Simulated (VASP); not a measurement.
# Si2Ge (P-3m1) in VASP: further runs

Si2Ge is run at these levels: PBE; tasks: single point, relaxation of cell and atoms.

All numbers are computed with VASP 6.6.1; they aren't measurements. Logs are shortened: lines on timing, memory, paths and dates and some standing lists are left out, and cuts for length are marked.

### 1 The cell of the first run

It takes space group P-3m1 (No. 164, trigonal). The conventional cell has a = 3.935 Å, b = 3.935 Å, c = 9.597 Å, α = 90.00°, β = 90.00°, γ = 120.00°. Within 3.1 Å of Si (site symmetry 3m) lie 4 Si at 2.37 to 2.39 Å. Within 3.2 Å of Si (site symmetry 3m) lie 3 Si at 2.39 Å and 1 Ge at 2.42 Å. Ge (site symmetry 3m) has 1 Si at 2.42 Å and 3 Ge at 2.44 Å within 3.2 Å.

### 2 Single point, PBE

Input file INCAR:

```
PREC = Accurate ; ENCUT = 500
EDIFF = 1E-6 ; ISMEAR = 0
SIGMA = 0.1 ; LREAL = False
LASPH = True ; NELM = 120
ALGO = Normal ; ISIF = 2
LWAVE = False ; LCHARG = False
GGA = PE ; NBANDS = 31
GGA_COMPAT = False
```

Input file KPOINTS:

```
regular mesh
0
Gamma
  6 6 2
```

Input file POSCAR:

```
Si2Ge
1.0
    3.9350038618      0.0000000000      0.0000000000
   -1.9675019309      3.4078133083      0.0000000000
    0.0000000000      0.0000000000      9.5974032119
Si Ge
4 2
Direct
    0.0000000000      0.0000000000      0.8764591776
    0.3333333333      0.6666666667      0.7979436085
    0.0000000000      0.0000000000      0.1235408224
    0.6666666667      0.3333333333      0.2020563915
    0.3333333333      0.6666666667      0.5460300278
    0.6666666667      0.3333333333      0.4539699722
```

Potentials or basis: VASP PAW PBE potentials, release 64 (Si, Ge_d).

Started as:

```sh
> cat potpaw_PBE.64/Si/POTCAR potpaw_PBE.64/Ge_d/POTCAR > POTCAR
> mpirun -np 1 vasp_std > vasp.out
```

OUTCAR:

```text
PREC = Accurate
   ENCUT = 500
   EDIFF = 1E-6
   ISMEAR = 0
   LREAL = False
   LASPH = True
   NELM = 120
   ISIF = 2
   GGA = PE

 ion  position               nearest neighbor table
   1  0.000  0.000  0.876-   3 2.37   2 2.39   2 2.39   2 2.39
   2  0.333  0.667  0.798-   1 2.39   1 2.39   1 2.39   5 2.42
   3  0.000  0.000  0.124-   1 2.37   4 2.39   4 2.39   4 2.39
   4  0.667  0.333  0.202-   3 2.39   3 2.39   3 2.39   6 2.42
   5  0.333  0.667  0.546-   2 2.42   6 2.44   6 2.44   6 2.44
   6  0.667  0.333  0.454-   4 2.42   5 2.44   5 2.44   5 2.44

  LATTYP: Found a hexagonal cell.
 ALAT       =     3.9350038618
 C/A-ratio  =     2.4389819042

  Lattice vectors:

 A1 = (   3.9350038618,   0.0000000000,   0.0000000000)
 A2 = (  -1.9675019309,   3.4078133083,   0.0000000000)
 A3 = (   0.0000000000,   0.0000000000,   9.5974032119)

Analysis of symmetry for initial positions (statically):
=====================================================================
 Subroutine PRICEL returns:
 Original cell was already a primitive cell.

 Routine SETGRP: Setting up the symmetry group for a
 hexagonal supercell.

 Subroutine GETGRP returns: Found 12 space group operations
 (whereof 12 operations were pure point group operations)
 out of a pool of 24 trial point group operations.

The static configuration has the point symmetry D_3d.

Analysis of symmetry for dynamics (positions and initial velocities):
=====================================================================
 Subroutine PRICEL returns:
 Original cell was already a primitive cell.

 Routine SETGRP: Setting up the symmetry group for a
 hexagonal supercell.

 Subroutine GETGRP returns: Found 12 space group operations
 (whereof 12 operations were pure point group operations)
 out of a pool of 24 trial point group operations.

The dynamic configuration has the point symmetry D_3d.

 Subroutine INISYM returns: Found 12 space group operations
 (whereof 12 operations are pure point group operations),
 and found     1 'primitive' translations

----------------------------------------------------------------------------------------

                                     Primitive cell

  volume of cell :     128.6989

  direct lattice vectors                    reciprocal lattice vectors
     3.935003862  0.000000000  0.000000000     0.254129357  0.146721652  0.000000000
    -1.967501931  3.407813308  0.000000000     0.000000000  0.293443305  0.000000000
     0.000000000  0.000000000  9.597403212     0.000000000  0.000000000  0.104194851

  length of vectors
     3.935003862  3.935003862  9.597403212     0.293443305  0.293443305  0.104194851

  position of ions in fractional coordinates (direct lattice)
     0.000000000  0.000000000  0.876459178
     0.333333333  0.666666667  0.797943608
     0.000000000  0.000000000  0.123540822
     0.666666667  0.333333333  0.202056392
     0.333333333  0.666666667  0.546030028
     0.666666667  0.333333333  0.453969972

  ion indices of the primitive-cell ions
   primitive index   ion index
                 1           1
                 2           2
                 3           3
                 4           4
                 5           5
                 6           6

----------------------------------------------------------------------------------------

 KPOINTS: regular mesh

Automatic generation of k-mesh.
 Grid dimensions read from file:
 generate k-points for:    6    6    2

 Generating k-lattice:

  Cartesian coordinates                     Fractional coordinates (reciprocal lattice)
     0.042354893  0.024453609  0.000000000     0.166666667  0.000000000  0.000000000
     0.000000000  0.048907217  0.000000000     0.000000000  0.166666667  0.000000000
     0.000000000  0.000000000  0.052097426     0.000000000  0.000000000  0.500000000

  Length of vectors
     0.048907217  0.048907217  0.052097426

  Shift w.r.t. Gamma in fractional coordinates (k-lattice)
     0.000000000  0.000000000  0.000000000

 Subroutine IBZKPT returns following result:
 ===========================================

 Found     14 irreducible k-points:

 Following reciprocal coordinates:
            Coordinates               Weight
  0.000000  0.000000  0.000000      1.000000
  0.166667 -0.000000  0.000000      6.000000
  0.333333 -0.000000  0.000000      6.000000
  0.500000  0.000000  0.000000      3.000000
  0.166667  0.166667  0.000000      6.000000
  0.333333  0.166667  0.000000     12.000000
  0.333333  0.333333  0.000000      2.000000
  0.000000  0.000000  0.500000      1.000000
  0.166667 -0.000000  0.500000      6.000000
  0.333333 -0.000000  0.500000      6.000000
  0.500000  0.000000  0.500000      3.000000
  0.166667  0.166667  0.500000      6.000000
  0.333333  0.166667  0.500000     12.000000
  0.333333  0.333333  0.500000      2.000000
   k-points           NKPTS =     14   k-points in BZ     NKDIM =     14   number of bands    NBANDS=     31
   number of dos      NEDOS =    301   number of ions     NIONS =      6
   total plane-waves  NPLWV =  63000
   dimension x,y,z NGX =    30 NGY =   30 NGZ =   70
   dimension x,y,z NGXF=    60 NGYF=   60 NGZF=  140
   ions per type =               4   2
   NGX,Y,Z   is equivalent  to a cutoff of  12.67, 12.67, 12.13 a.u.
   NGXF,Y,Z  is equivalent  to a cutoff of  25.35, 25.35, 24.25 a.u.
 SYSTEM =  unknown system
   PREC   = accura    normal or accurate (medium, high low for compatibility)
   ISTART =      0    job   : 0-new  1-cont  2-samecut
   ICHARG =      2    charge: 1-file 2-atom 10-const
   ISPIN  =      1    spin polarized calculation?
   LNONCOLLINEAR =      F non collinear calculations
   LSORBIT =      F    spin-orbit coupling
   LASPH  =      T    aspherical Exc in radial PAW
   ENCUT  =  500.0 eV  36.75 Ry    6.06 a.u.   7.17  7.17 17.50*2*pi/ulx,y,z
   NELM   =    120;   NELMIN=  2; NELMDL= -5     # of ELM steps
   EDIFF  = 0.1E-05   stopping-criterion for ELM
   LREAL  =      F    real-space projection
   EDIFFG = 0.1E-04   stopping-criterion for IOM
   NSW    =      0    number of steps for IOM
   IBRION =     -1    ionic relax: 0-MD 1-quasi-New 2-CG
   NFREE  =      0    steps in history (QN), initial steepest desc. (CG)
   ISIF   =      2    stress and relaxation
   ISYM   =      2    0-nonsym 1-usesym 2-fastsym
   POTIM  = 0.5000    time-step for ionic-motion
   TEBEG  =    0.0;   TEEND  =   0.0 temperature during run
   PSTRESS=    0.0 pullay stress
   NELECT =      44.0000    total number of electrons
   NUPDOWN=      -1.0000    fix difference up-down
   EMIN   =  10.00;   EMAX   =-10.00  energy-range for DOS
   EFERMI =   0.00;   METHOD = LEGACY
   ISMEAR =     0;   SIGMA  =   0.10  broadening in eV -4-tet -1-fermi 0-gaus
   EFERMI_NEDOS =   21; number of points for ismear=-14 and -15
   IALGO  =     38    algorithm
   IMIX   =      4    mixing-type and parameters
     AMIX     =   0.40;   BMIX     =  1.00
     AMIX_MAG =   1.60;   BMIX_MAG =  1.00
  volume/ion in A,a.u.               =      21.45       144.75
  Fermi-wavevector in a.u.,A,eV,Ry     =   1.144724  2.163215 17.828983  1.310393
  Thomas-Fermi vector in A             =   2.281415
   LORBIT       =      0    0 simple, 1 ext, 2 COOP (PROOUT), +10 PAW based schemes
   GGA     = PE    functional components
   LHFCALC =     F    Hartree Fock is set to
   AEXX    =    0.0000 exact exchange contribution
   IVDW    =     0    specifies the selected vdW correction
   LEPSILON=     F    determine dielectric tensor
   LRPA    =     F    only Hartree local field effects (RPA)
 non-spin polarized calculation
 Gauss-broadening in eV      SIGMA  =   0.10
  energy-cutoff  :      500.00
  volume of cell :      128.70
 maximum number of plane-waves:      3292
 NGX is ok and might be reduce to    30

 number of electron      44.0000014 magnetization

 Free energy of the ion-electron system (eV)
  ---------------------------------------------------
  ext. energy  EPLUGINS =         0.00000000
  ---------------------------------------------------
  free energy    TOTEN  =       -30.58302621 eV

  energy without entropy =      -30.58301997  energy(sigma->0) =      -30.58302309

 E-fermi :   5.6670     XC(G=0):  -9.4877

 val. band max:        5.4173564306   @ k =   0.0000   0.0000   0.0000
 cond. band min:       5.9241386145   @ k =   0.5000   0.0000   0.0000
 fundamental gap:      0.5067821839
 Fermi energy:         5.6670017119

 k-point     1 :       0.0000    0.0000    0.0000
  band No.  band energies     occupation
      1     -19.0999      2.00000
      2     -19.0999      2.00000
      3     -19.0198      2.00000
      4     -19.0198      2.00000
      5     -18.9530      2.00000
      6     -18.9448      2.00000
[... 23 lines left out ...]
     30       8.4476      0.00000
     31       9.2905      0.00000

 k-point     2 :       0.1667   -0.0000    0.0000
  band No.  band energies     occupation
      1     -19.1050      2.00000
      2     -19.0986      2.00000
      3     -19.0135      2.00000
      4     -19.0031      2.00000
      5     -18.9546      2.00000
      6     -18.9417      2.00000
[... 23 lines left out ...]
     30       9.3890      0.00000
     31       9.6020      0.00000

 k-point     3 :       0.3333   -0.0000    0.0000
  band No.  band energies     occupation
      1     -19.1103      2.00000
      2     -19.0849      2.00000
      3     -19.0124      2.00000
      4     -18.9855      2.00000
      5     -18.9709      2.00000
      6     -18.9043      2.00000
[... 23 lines left out ...]
     30      10.2837      0.00000
     31      10.6911      0.00000

 k-point     4 :       0.5000    0.0000    0.0000
  band No.  band energies     occupation
      1     -19.1115      2.00000
      2     -19.0653      2.00000
      3     -19.0250      2.00000
      4     -19.0039      2.00000
      5     -18.9515      2.00000
      6     -18.8975      2.00000
[... 23 lines left out ...]
     30      10.2172      0.00000
     31      11.5105      0.00000

 k-point     5 :       0.1667    0.1667    0.0000
  band No.  band energies     occupation
      1     -19.1145      2.00000
      2     -19.0859      2.00000
      3     -19.0058      2.00000
      4     -18.9906      2.00000
      5     -18.9610      2.00000
      6     -18.9267      2.00000
[... 23 lines left out ...]
     30       9.4881      0.00000
     31       9.7633      0.00000
[... 202 lines left out ...]
     30      12.2994      0.00000
     31      12.5270      0.00000

 k-point    12 :       0.1667    0.1667    0.5000
  band No.  band energies     occupation
      1     -19.1146      2.00000
      2     -19.0859      2.00000
      3     -19.0058      2.00000
      4     -18.9906      2.00000
      5     -18.9610      2.00000
      6     -18.9267      2.00000
[... 23 lines left out ...]
     30       9.9461      0.00000
     31      10.6175      0.00000

 k-point    13 :       0.3333    0.1667    0.5000
  band No.  band energies     occupation
      1     -19.1216      2.00000
      2     -19.0617      2.00000
      3     -19.0216      2.00000
      4     -18.9820      2.00000
      5     -18.9516      2.00000
      6     -18.9086      2.00000
[... 23 lines left out ...]
     30      10.4467      0.00000
     31      10.7755      0.00000

 k-point    14 :       0.3333    0.3333    0.5000
  band No.  band energies     occupation
      1     -19.1292      2.00000
      2     -19.0398      2.00000
      3     -19.0398      2.00000
      4     -18.9365      2.00000
      5     -18.9365      2.00000
      6     -18.9306      2.00000
[... 23 lines left out ...]
     30      10.9056      0.00000
     31      11.1284      0.00000

------------------------ aborting loop because EDIFF is reached ----------------------------------------

  FORCE on cell =-STRESS in cart. coord.  units (eV):
  Direction    XX          YY          ZZ          XY          YZ          ZX
  --------------------------------------------------------------------------------------
  -------------------------------------------------------------------------------------
  Total       -0.0908498     -0.0908498      0.1057895      0.0000000      0.0000000      0.0000000
  in kB       -1.1309929     -1.1309929      1.3169781      0.0000000      0.0000000      0.0000000
  external PRESSURE =      -0.3150026 kB  Pullay stress =       0.0000000 kB

 VOLUME and BASIS-vectors are now :
 -----------------------------------------------------------------------------
  energy-cutoff  :      500.00
  volume of cell :      128.70
      direct lattice vectors                 reciprocal lattice vectors
     3.935003862  0.000000000  0.000000000     0.254129357  0.146721652  0.000000000
    -1.967501931  3.407813308  0.000000000     0.000000000  0.293443305  0.000000000
     0.000000000  0.000000000  9.597403212     0.000000000  0.000000000  0.104194851

 POSITION                                       TOTAL-FORCE (eV/Angst)
 -----------------------------------------------------------------------------------
      0.00000      0.00000      8.41173         0.000000     -0.000000      0.025512
     -0.00000      2.27188      7.65819         0.000000     -0.000000     -0.020589
      0.00000      0.00000      1.18567        -0.000000      0.000000     -0.025512
      1.96750      1.13594      1.93922        -0.000000      0.000000      0.020589
     -0.00000      2.27188      5.24047         0.000000     -0.000000     -0.014828
      1.96750      1.13594      4.35693        -0.000000      0.000000      0.014828
 -----------------------------------------------------------------------------------
    total drift:                                0.000000      0.000000      0.000000

  FREE ENERGIE OF THE ION-ELECTRON SYSTEM (eV)
  ---------------------------------------------------
  free  energy   TOTEN  =       -30.5830262075 eV

  energy  without entropy=      -30.5830199661  energy(sigma->0) =      -30.58302309
```

It took 46 s on 1 thread of Intel Xeon (Emerald Rapids), shared host; peak memory 0.25 GiB.

Results:

| Quantity | Value |
| --- | --- |
| Free energy | -30.5830 eV |
| Pressure | 0.0 GPa |
| Largest force | 0.026 eV/Å |
| Band gap on the k mesh | 0.51 eV (least direct gap 0.90 eV) |

Forces in eV/Å, atoms in the order of the input:
```
Si   0.000  0.000  0.026
Si   0.000  0.000 -0.021
Si   0.000  0.000 -0.026
Si   0.000  0.000  0.021
Ge   0.000  0.000 -0.015
Ge   0.000  0.000  0.015
```

Levels at points of the mesh, in eV from the valence-band top:
```tsv
k point	band 18	band 19	band 20	band 21	band 22	band 23	band 24	band 25	band 26	band 27
(0.00, 0.00, 0.00)	-1.12	-1.12	-0.14	0.00	0.00	0.90	0.97	1.86	2.28	2.28
(0.50, 0.00, 0.00)	-3.07	-2.98	-2.91	-2.10	-1.75	0.51	0.64	1.59	2.01	3.80
(0.00, 0.00, 0.50)	-1.54	-0.89	-0.89	-0.26	-0.26	0.78	1.61	1.72	2.79	2.79
(0.50, 0.00, 0.50)	-3.70	-2.91	-2.59	-1.38	-1.34	0.63	0.84	1.16	2.48	2.70
```

### 3 Relaxation of cell and atoms, PBE

Input file INCAR:

```
  PREC = Accurate
  ENCUT = 500
  EDIFF = 1E-7
  ISMEAR = 0
  SIGMA = 0.2
  LREAL = False
  LASPH = True
  NELM = 120
  ALGO = Normal
  ISIF = 3
  LWAVE = False
  LCHARG = False
  GGA = PE
  IBRION = 2
  NSW = 36
  EDIFFG = -0.08
  GGA_COMPAT = False
  NELMIN = 4
```

Input file KPOINTS:

```
Automatic mesh
0
Gamma
  7 7 3
```

Input file POSCAR:

```
Si2Ge
1.0
    2.9628781300      0.0000000000      0.0000000000
   -1.4814390600      2.5659277300      0.0000000000
    0.0000000000      0.0000000000      7.2733922800
Si Ge
2 1
Direct
    0.3333333300      0.6666666700      0.6563705200
    0.6666666700      0.3333333300      0.3436294800
    0.0000000000      0.0000000000      0.0000000000
```

Potentials or basis: VASP PAW PBE potentials, release 64 (Si, Ge_d).

Started as:

```sh
> cat potpaw_PBE.64/Si/POTCAR potpaw_PBE.64/Ge_d/POTCAR > POTCAR
> mpirun -np 1 vasp_std > vasp.out
```

Run time: 56 s. Hardware: 1 thread of Intel Xeon (Emerald Rapids), shared host; peak memory 0.18 GiB.

Results (log left out):

```
Free energy                           : -13.7801 eV
Relaxed volume                        : 16.49 Å³/atom
Relaxed cell                          : a = 2.830 Å, b = 2.830 Å, c = 7.131 Å, α = 90.00°, β = 90.00°, γ = 120.00°
Space group after relaxing (to 0.1 Å) : P-3m1 (No. 164)
Energy gained by relaxing             : 46.8 meV/atom
Ionic steps                           : 6
Pressure after relaxing               : 0.3 GPa
Largest force after relaxing          : 0.027 eV/Å
Band gap on the k mesh                : zero (bands 11 and 12 overlap by 9.88 eV)
```

Forces in eV/Å, atoms in the order of the input:
```
Si   0.000  0.000 -0.027
Si   0.000  0.000  0.027
Ge   0.000  0.000  0.000
```

Stress tensor (GPa, compression positive):
```
0.48 0.00 0.00
0.00 0.48 0.00
0.00 0.00 0.07
```

Step by step:
```tsv
step	energy change (eV)	largest force (eV/Å)	pressure (GPa)	volume (Å³)
1	0.0000	0.3038	-6.15	55.30
2	-0.1316	0.2140	-0.39	49.82
3	-0.1325	0.2022	0.21	49.40
4	-0.1325	0.1990	0.38	49.28
5	-0.1368	0.1378	0.35	49.34
6	-0.1405	0.0271	0.34	49.47
```

Final structure:
```yaml
crystal:
  lattice:
    - [2.83031, 0.00000, 0.00000]
    - [-1.41516, 2.45112, 0.00000]
    - [0.00000, 0.00000, 7.13126]
  atoms:
    - { symbol: Si, position: [0.33333, 0.66667, 0.64951] }
    - { symbol: Si, position: [0.66667, 0.33333, 0.35049] }
    - { symbol: Ge, position: [0.00000, 0.00000, 0.00000] }
```

Levels at points of the mesh, in eV from the Fermi level:
```
           k point  band 9  band 10  band 11  band 12  band 13  band 14
(0.00, 0.00, 0.00)   -2.43    -1.92     7.53     7.53     8.32     8.32
```

The gap in the log of VASP goes by the Fermi energy; the results here count the filled bands.